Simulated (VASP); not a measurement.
# CsPdC2 (P1) in VASP: a series of runs

CsPdC2 is run at these levels: PBE; tasks: single point.

All numbers are computed with VASP 6.6.1; they aren't measurements. Logs are shortened: lines on timing, memory, paths and dates and some standing lists are left out, and cuts for length are marked.

### 1 The cell of the first run

The typed cell holds 4 atoms: a = 5.646 Å, b = 5.672 Å, c = 5.374 Å, α = 91.52°, β = 92.22°, γ = 59.90°.

### 2 Single point, PBE

File INCAR:

```
SYSTEM = CsPdC2
ALGO = Normal
EDIFF = 1E-6
ENCUT = 520
GGA = PE
GGA_COMPAT = .False.
ISIF = 2
ISMEAR = -1
LASPH = .True.
LCHARG = .False.
LREAL = .False.
LWAVE = .False.
NBANDS = 22
NELM = 120
PREC = Accurate
SIGMA = 0.05
```

File KPOINTS:

```
k-points
0
Gamma
  3 3 3
  0 0 0
```

File POSCAR:

```
CsPdC2
1.0
    2.8117880000      4.8943910000     -0.1099100000
   -2.8387420000      4.9099530000     -0.0757000000
   -0.0322270000     -0.1009490000      5.3725000000
Cs Pd C
1 1 2
Direct
    0.6654894449      0.6585691406      0.7317266875
    0.0040006501      1.0013784114      1.0045932168
    0.9841400662      0.0192447239      0.3877004486
   -0.0244949666      1.0078909249      0.6274566964
```

Potentials or basis: VASP PAW PBE potentials, release 64 (Cs_sv, Pd, C).

Command:

```bash
$ cat potpaw_PBE.64/Cs_sv/POTCAR potpaw_PBE.64/Pd/POTCAR potpaw_PBE.64/C/POTCAR > POTCAR
$ mpirun -np 1 vasp_std > vasp.out
```

OUTCAR:

```text
SYSTEM = CsPdC2
   EDIFF = 1E-6
   ENCUT = 520
   GGA = PE
   ISIF = 2
   ISMEAR = -1
   LASPH = .True.
   LREAL = .False.
   NELM = 120
   PREC = Accurate

 ion  position               nearest neighbor table
   1  0.665  0.659  0.732-
   2  0.004  0.001  0.005-   4 2.03   3 2.06
   3  0.984  0.019  0.388-   4 1.30   2 2.06
   4  0.976  0.008  0.627-   3 1.30   2 2.03

  LATTYP: Found a triclinic cell.
 ALAT       =     5.6506549869
 B/A-ratio  =     1.7369301195
 C/A-ratio  =     1.3523833656
 COS(alpha) =     0.0027282006
 COS(beta)  =     0.3578239641
 COS(gamma) =     0.8662839988

  Lattice vectors:

 A1 = (  -5.6505300000,   0.0155620000,   0.0342100000)
 A2 = (  -8.4892720000,   4.9255150000,  -0.0414900000)
 A3 = (  -2.7795610000,  -4.7934420000,  -5.2625900000)

Analysis of symmetry for initial positions (statically):
=====================================================================
 Subroutine PRICEL returns:
 Original cell was already a primitive cell.

 Routine SETGRP: Setting up the symmetry group for a
 triclinic supercell.

 Subroutine GETGRP returns: Found  1 space group operations
 (whereof  1 operations were pure point group operations)
 out of a pool of  2 trial point group operations.

The static configuration has the point symmetry C_1 .

Analysis of symmetry for dynamics (positions and initial velocities):
=====================================================================
 Subroutine PRICEL returns:
 Original cell was already a primitive cell.

 Routine SETGRP: Setting up the symmetry group for a
 triclinic supercell.

 Subroutine GETGRP returns: Found  1 space group operations
 (whereof  1 operations were pure point group operations)
 out of a pool of  2 trial point group operations.

The dynamic configuration has the point symmetry C_1 .

 Subroutine INISYM returns: Found  1 space group operations
 (whereof  1 operations are pure point group operations),
 and found     1 'primitive' translations

----------------------------------------------------------------------------------------

                                     Primitive cell

  volume of cell :     148.7580

  direct lattice vectors                    reciprocal lattice vectors
[... 75 lines left out ...]
   LNONCOLLINEAR =      F non collinear calculations
   LSORBIT =      F    spin-orbit coupling
   LASPH  =      T    aspherical Exc in radial PAW
   ENCUT  =  520.0 eV  38.22 Ry    6.18 a.u.  10.50 10.55  9.99*2*pi/ulx,y,z
   NELM   =    120;   NELMIN=  2; NELMDL= -5     # of ELM steps
   EDIFF  = 0.1E-05   stopping-criterion for ELM
   LREAL  =      F    real-space projection
   EDIFFG = 0.1E-04   stopping-criterion for IOM
   NSW    =      0    number of steps for IOM
   IBRION =     -1    ionic relax: 0-MD 1-quasi-New 2-CG
   NFREE  =      0    steps in history (QN), initial steepest desc. (CG)
   ISIF   =      2    stress and relaxation
   ISYM   =      2    0-nonsym 1-usesym 2-fastsym
   POTIM  = 0.5000    time-step for ionic-motion
   TEBEG  =    0.0;   TEEND  =   0.0 temperature during run
   PSTRESS=    0.0 pullay stress
   NELECT =      27.0000    total number of electrons
   NUPDOWN=      -1.0000    fix difference up-down
   EMIN   =  10.00;   EMAX   =-10.00  energy-range for DOS
   EFERMI =   0.00;   METHOD = LEGACY
   ISMEAR =    -1;   SIGMA  =   0.05  broadening in eV -4-tet -1-fermi 0-gaus
   EFERMI_NEDOS =   21; number of points for ismear=-14 and -15
   IALGO  =     38    algorithm
   IMIX   =      4    mixing-type and parameters
     AMIX     =   0.40;   BMIX     =  1.00
     AMIX_MAG =   1.60;   BMIX_MAG =  1.00
  volume/ion in A,a.u.               =      37.19       250.97
  Fermi-wavevector in a.u.,A,eV,Ry     =   0.926907  1.751600 11.689526  0.859156
  Thomas-Fermi vector in A             =   2.052919
   LORBIT       =      0    0 simple, 1 ext, 2 COOP (PROOUT), +10 PAW based schemes
   GGA     = PE    functional components
   LHFCALC =     F    Hartree Fock is set to
   AEXX    =    0.0000 exact exchange contribution
   IVDW    =     0    specifies the selected vdW correction
   LEPSILON=     F    determine dielectric tensor
   LRPA    =     F    only Hartree local field effects (RPA)
 non-spin polarized calculation
  energy-cutoff  :      520.00
  volume of cell :      148.76
 maximum number of plane-waves:      4017
 NGX is ok and might be reduce to    42
   NGX = 21   NGY = 21   NGZ = 19

 number of electron      27.0000001 magnetization

 Free energy of the ion-electron system (eV)
  ---------------------------------------------------
  ext. energy  EPLUGINS =         0.00000000
  ---------------------------------------------------
  free energy    TOTEN  =       -21.89640987 eV

  energy without entropy =      -21.80061153  energy(sigma->0) =      -21.84851070

 E-fermi :  -0.9150     XC(G=0):  -6.5817

 val. band max:       -0.9289720560   @ k =  -0.0000  -0.3333   0.3333
 cond. band min:      -0.8224344883   @ k =  -0.3333   0.3333   0.0000
 fundamental gap:      0.1065375677
 Fermi energy:        -0.9149675588

 k-point     1 :       0.0000    0.0000    0.0000
  band No.  band energies     occupation
      1     -21.5441      2.00000
      2     -13.2940      2.00000
      3      -8.3980      2.00000
      4      -8.3885      2.00000
      5      -8.3794      2.00000
      6      -5.4540      2.00000
[... 339 lines left out ...]
     21       6.3311      0.00000
     22       6.6135      0.00000

------------------------ aborting loop because EDIFF is reached ----------------------------------------

  FORCE on cell =-STRESS in cart. coord.  units (eV):
  Direction    XX          YY          ZZ          XY          YZ          ZX
  --------------------------------------------------------------------------------------
  -------------------------------------------------------------------------------------
  Total        0.3699690      0.3436577     -6.6661663     -0.1732444      0.1805004      0.0185344
  in kB        3.9846997      3.7013178    -71.7970213     -1.8659047      1.9440543      0.1996224
  external PRESSURE =     -21.3703346 kB  Pullay stress =       0.0000000 kB

 VOLUME and BASIS-vectors are now :
 -----------------------------------------------------------------------------
  energy-cutoff  :      520.00
  volume of cell :      148.76
      direct lattice vectors                 reciprocal lattice vectors
     2.811788000  4.894391000 -0.109910000     0.177275054  0.102539575  0.002990100
    -2.838742000  4.909953000 -0.075700000    -0.176689806  0.101525901  0.000847791
    -0.032227000 -0.100949000  5.372500000     0.001137065  0.003528271  0.186206202

 POSITION                                       TOTAL-FORCE (eV/Angst)
 -----------------------------------------------------------------------------------
     -0.02187      6.41684      3.80820        -0.097163      0.014529     -0.133148
      0.00719      0.02589      0.02413        -0.289253     -0.181728      0.445218
      2.70007      4.87212      1.97330         0.167277     -0.216569      0.419689
      2.70029      4.74991      3.26320         0.219140      0.383768     -0.731759
 -----------------------------------------------------------------------------------
    total drift:                               -0.000526     -0.000316     -0.000148

  FREE ENERGIE OF THE ION-ELECTRON SYSTEM (eV)
  ---------------------------------------------------
  free  energy   TOTEN  =       -21.8964098741 eV

  energy  without entropy=      -21.8006115337  energy(sigma->0) =      -21.84851070
```

OSZICAR:

```text
N       E                     dE             d eps       ncg     rms          rms(c)
DAV:   1     0.155363217829E+03    0.15536E+03   -0.10550E+04   616   0.969E+02
DAV:   2    -0.112179270659E+02   -0.16658E+03   -0.15929E+03   808   0.209E+02
DAV:   3    -0.258453455625E+02   -0.14627E+02   -0.14499E+02   798   0.634E+01
DAV:   4    -0.260887731597E+02   -0.24343E+00   -0.24328E+00   732   0.938E+00
DAV:   5    -0.260931631042E+02   -0.43899E-02   -0.43896E-02   844   0.120E+00    0.121E+01
DAV:   6    -0.224956671246E+02    0.35975E+01   -0.19668E+01   842   0.226E+01    0.677E+00
DAV:   7    -0.220324836740E+02    0.46318E+00   -0.45653E+00   788   0.140E+01    0.355E+00
DAV:   8    -0.219111529219E+02    0.12133E+00   -0.91477E-01   928   0.476E+00    0.197E+00
DAV:   9    -0.218844598002E+02    0.26693E-01   -0.80710E-02   734   0.143E+00    0.105E+00
DAV:  10    -0.218921443601E+02   -0.76846E-02   -0.29788E-02   728   0.110E+00    0.281E-01
DAV:  11    -0.218939567405E+02   -0.18124E-02   -0.57967E-03   808   0.349E-01    0.164E-01
DAV:  12    -0.218962631318E+02   -0.23064E-02   -0.23222E-03   670   0.265E-01    0.233E-02
DAV:  13    -0.218963592635E+02   -0.96132E-04   -0.97620E-05   842   0.566E-02    0.189E-02
DAV:  14    -0.218964045746E+02   -0.45311E-04   -0.52380E-05   682   0.427E-02    0.490E-03
DAV:  15    -0.218964091922E+02   -0.46176E-05   -0.58606E-06   784   0.157E-02    0.299E-03
DAV:  16    -0.218964098741E+02   -0.68186E-06   -0.10582E-06   614   0.637E-03
   1 F= -.21896410E+02 E0= -.21848511E+02  d E =-.957983E-01
```

Run time: 91 s. Hardware: 1 thread of Intel Xeon 8259CL, shared host; peak memory 0.27 GiB.

What came out:

```yaml
Free_energy: -21.8964 eV
Pressure: -2.1 GPa
Largest_force: 0.855 eV/Å
Band_gap_on_the_k_mesh: zero (an odd number of electrons rules out a gap without spin polarisation)
```

Forces in eV/Å, atoms in the order of the input:
```
Cs  -0.097  0.015 -0.133
Pd  -0.289 -0.182  0.445
C    0.167 -0.217  0.420
C    0.219  0.384 -0.732
```

Levels at points of the mesh, in eV from the Fermi level:
| k point | band 12 | band 13 | band 14 | band 15 | band 16 | band 17 |
| --- | --- | --- | --- | --- | --- | --- |
| (0.00, 0.00, 0.00) | -0.81 | -0.78 | -0.39 | 4.56 | 5.37 | 5.50 |

Caveat: the k points lie up to 0.43 Å⁻¹ apart, too coarse for converged energies and pressures of a metal; spin-orbit coupling is left out, which moves the levels of the heavy elements; an odd number of electrons without spin polarisation forces a metal; a magnetic or distorted state may lie lower.

### 3 Single point, PBE

File INCAR:

```
SYSTEM = CsPdC2
  PREC = Accurate
  ENCUT = 520
  EDIFF = 1E-6
  ISMEAR = -1
  SIGMA = 0.05
  LREAL = .FALSE.
  LASPH = .TRUE.
  NELM = 120
  ALGO = Normal
  ISIF = 2
  LWAVE = .FALSE.
  LCHARG = .TRUE.
  GGA = PE
  LELF = .TRUE.
  LVHAR = .TRUE.
  NBANDS = 22
  GGA_COMPAT = .FALSE.
```

File KPOINTS:

```
regular mesh
0
G
  3 3 3
  0 0 0
```

File POSCAR:

```
CsPdC2
1.0
    2.8117880000      4.8943910000     -0.1099100000
   -2.8387420000      4.9099530000     -0.0757000000
   -0.0322270000     -0.1009490000      5.3725000000
Cs Pd C
1 1 2
Direct
    0.6662845240      0.6585862096      0.7225461718
   -0.0125072668      1.0152306366      1.0150299275
    0.9921581951      0.0118862191      0.4039655457
   -0.0146396345      0.9969240569      0.6352828495
```

Potentials or basis: VASP PAW PBE potentials, release 64 (Cs_sv, Pd, C).

Command:

```bash
$ cat potpaw_PBE.64/Cs_sv/POTCAR potpaw_PBE.64/Pd/POTCAR potpaw_PBE.64/C/POTCAR > POTCAR
$ mpirun -np 1 vasp_std > vasp.out
```

It took 88 s on 1 thread of Intel Xeon 8259CL, shared host; peak memory 0.27 GiB.

The run converged. Its results:

```yaml
Free_energy: -21.8857 eV
Pressure: -1.0 GPa
Largest_force: 2.572 eV/Å
Band_gap_on_the_k_mesh: zero (an odd number of electrons rules out a gap without spin polarisation)
```

Forces on the atoms (eV/Å):
```
Cs  -0.080 -0.010 -0.135
Pd   0.153 -0.169  0.519
C   -0.010  0.000 -2.572
C   -0.063  0.179  2.187
```

Stress tensor (GPa, compression positive):
```
 0.24 -0.13  0.09
-0.13  0.29 -0.20
 0.09 -0.20 -3.67
```

Levels at points of the mesh, in eV from the Fermi level:
| k point | band 10 | band 11 | band 12 | band 13 | band 14 | band 15 | band 16 | band 17 | band 18 | band 19 |
| --- | --- | --- | --- | --- | --- | --- | --- | --- | --- | --- |
| (0.00, 0.00, 0.00) | -1.36 | -1.34 | -0.75 | -0.73 | -0.37 | 4.64 | 5.49 | 5.61 | 5.68 | 6.41 |

Caveat: the k points lie up to 0.43 Å⁻¹ apart, too coarse for converged energies and pressures of a metal; spin-orbit coupling is left out, which moves the levels of the heavy elements; an odd number of electrons without spin polarisation forces a metal; a magnetic or distorted state may lie lower.

The gap in the log of VASP goes by the Fermi energy; the results here count the filled bands.